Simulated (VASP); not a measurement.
Here is a VASP 6.6.1 calculation.

File INCAR:

```
SYSTEM = Al
PREC = Accurate
ENCUT = 500
EDIFF = 1E-6
ISMEAR = 1
SIGMA = 0.1
LREAL = .False.
LASPH = .True.
NELM = 120
ALGO = Normal
ISIF = 2
LWAVE = .False.
LCHARG = .False.
GGA = CA
NBANDS = 8
GGA_COMPAT = .False.
```

File KPOINTS:

```
regular mesh
0
Gamma
  23 23 23
  0 0 0
```

POSCAR

```
Al
1.0
    0.0000000000      1.9914768183      1.9914768183
    1.9914768183      0.0000000000      1.9914768183
    1.9914768183      1.9914768183      0.0000000000
Al
1
Direct
    0.0000000000      0.0000000000      0.0000000000
```

Potentials or basis: VASP PAW LDA potentials, release 64 (Al).

Command:

```console
$ cat potpaw_LDA.64/Al/POTCAR > POTCAR
$ mpirun -np 1 vasp_std > vasp.out
```

Problem. What does it give for the band gap on the k mesh?

Solution. Zero (an odd number of electrons rules out a gap without spin polarisation).

Problem. What does it give for the pressure?

Solution. 0.1 GPa.

Cost: the LDA single point behind this needed 21 s of wall time on one MPI rank of Intel Xeon 8481C. The host was shared with other jobs.
